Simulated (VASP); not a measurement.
Write the native input for VASP 6.6.1 that does the following.

- Task: single point
- Functional: PBEsol
- Potentials or basis: VASP PAW PBE potentials, release 64 (Ta_pv, N)
- Cutoff: 520 eV
- k mesh: 12 × 12 × 12
- Occupations: gaussian, width 0.1 eV
- Spin: no spin polarisation
- Dipole correction: no
- Further INCAR settings: ALGO = Normal; EDIFF = 1e-07; NBANDS = 33

The structure of TaN lies in POSCAR:

```
TaN
1.0
    5.1789208687      0.0000000000      0.0000000000
   -2.5894604343      4.4850770365      0.0000000000
    0.0000000000      0.0000000000      2.9539172239
Ta N
3 3
Direct
    0.3333333333      0.6666666667      0.5000000000
    0.6666666667      0.3333333333      0.5000000000
    0.0000000000      0.0000000000      0.0000000000
    0.3934575981      0.0000000000      0.0000000000
    0.6065424019      0.6065424019      0.0000000000
    0.0000000000      0.3934575981      0.0000000000
```

This cell differs from its parent crystal: strain along c alone, the other axes held: +2.0 %, then relaxed in part.

The input as run:

INCAR

```
  ALGO = Normal
  EDIFF = 1E-7
  ENCUT = 520
  GGA = PS
  ISIF = 2
  ISMEAR = 0
  LASPH = T
  LCHARG = F
  LREAL = F
  LWAVE = F
  NBANDS = 33
  NELM = 80
  PREC = Accurate
  SIGMA = 0.1
```

KPOINTS

```
k-points
0
Gamma
  12 12 12
```

Potentials or basis: VASP PAW PBE potentials, release 64 (Ta_pv, N).

Run with:

```bash
$ cat potpaw_PBE.64/Ta_pv/POTCAR potpaw_PBE.64/N/POTCAR > POTCAR
$ mpirun -np 1 vasp_std > vasp.out
```

It gave:

```
Pressure               : -5.7 GPa
Largest force          : 0.019 eV/Å
Band gap on the k mesh : zero (bands 24 and 25 overlap by 2.96 eV)
```

Caveat: the cell differs from its parent crystal (strain along c alone, the other axes held: +2.0 %, then relaxed in part); the stress differs along the axes, from -12 to -3 GPa; the PAW data sets were made with another functional, which shifts forces and pressure a little; spin-orbit coupling is left out, which moves the levels of the heavy elements.

Run time: 2.1 min on 1 thread of AMD EPYC 9R45 96-Core Processor (Zen 5), on a shared host, peak memory 0.32 GiB.
